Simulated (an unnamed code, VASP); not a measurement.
Two plane-wave programs on CO2

The input INCAR:

```
SYSTEM = CO2
AGGAC = 1.0 ; AGGAX = 1.0
ALDAC = 0.0 ; ALDAX = 1.0
ALGO = Normal ; EDIFF = 1E-6
ENCUT = 910 ; GGA = B5
GGA_COMPAT = .FALSE. ; ISIF = 2
ISMEAR = 0 ; LASPH = .TRUE.
LCHARG = .FALSE. ; LREAL = .FALSE.
LWAVE = .FALSE. ; NBANDS = 25
NELM = 120 ; PREC = Accurate
SIGMA = 0.01
```

The input KPOINTS:

```
k-points
0
G
  6 6 6
  0 0 0
```

File POSCAR:

```
CO2
1.0
    4.1089710000      0.0000000000      0.0000000000
    0.3128408337      4.0970444581      0.0000000000
   -2.2109054553     -2.0485218014      2.7926865517
C O
2 4
Direct
    0.7500000000      0.2500000000      0.5000000000
    0.0000000000      0.0000000000      0.0000000000
    0.7097980000      0.1250000000      0.0847980000
    0.0402020000      0.6250000000      0.9152020000
    0.3750000000      0.2902020000      0.4152020000
    0.8750000000      0.9597980000      0.5847980000
```

Input for the unnamed code:

```yaml
crystal:
  lattice:
    - [4.108971, 0.0, 0.0]
    - [0.31284083366545234, 4.097044458098119, 0.0]
    - [-2.210905455287596, -2.048521801402884, 2.792686551655526]
  atoms:
    - { symbol: C, position: [0.75, 0.24999999999999994, 0.49999999999999994] }
    - { symbol: C, position: [0.0, 0.0, 0.0] }
    - { symbol: O, position: [0.7097980000000002, 0.125, 0.084798] }
    - { symbol: O, position: [0.04020199999999993, 0.6249999999999999, 0.9152019999999997] }
    - { symbol: O, position: [0.375, 0.290202, 0.415202] }
    - { symbol: O, position: [0.875, 0.959798, 0.584798] }
basis:
  ecutwfc: 476.19925930478996
kpoints:
  mp_grid:
    grid: [6, 6, 6]
hamiltonian:
  xc: blyp
scf:
  occupations:
    method: fixed
output:
  forces: true
  stress: true
```

Alike in both runs: task single point; functional BLYP; k mesh 6 × 6 × 6; no spin polarisation.

```csv
,VASP,unnamed code
version,VASP 6.6.1,unnamed code
potentials or method,"VASP PAW PBE potentials, release 64 (C_h, O_h), cutoff 910 eV","plane waves, PAW"
occupations,"gaussian, width 0.01 eV",fixed
valence electrons in the cell,32,32
```

|  | VASP | unnamed code | unnamed code less VASP |
| --- | --- | --- | --- |
| rms of the force components (eV/Å) | 0.083 | 0.053 | -0.0294 |

VASP's potentials were made for PBE, not for BLYP. Atom by atom the forces differ by 0.029 eV/Å (rms over components).

Noted on VASP's run: the cutoff is short for stress, so the pressure is rough.
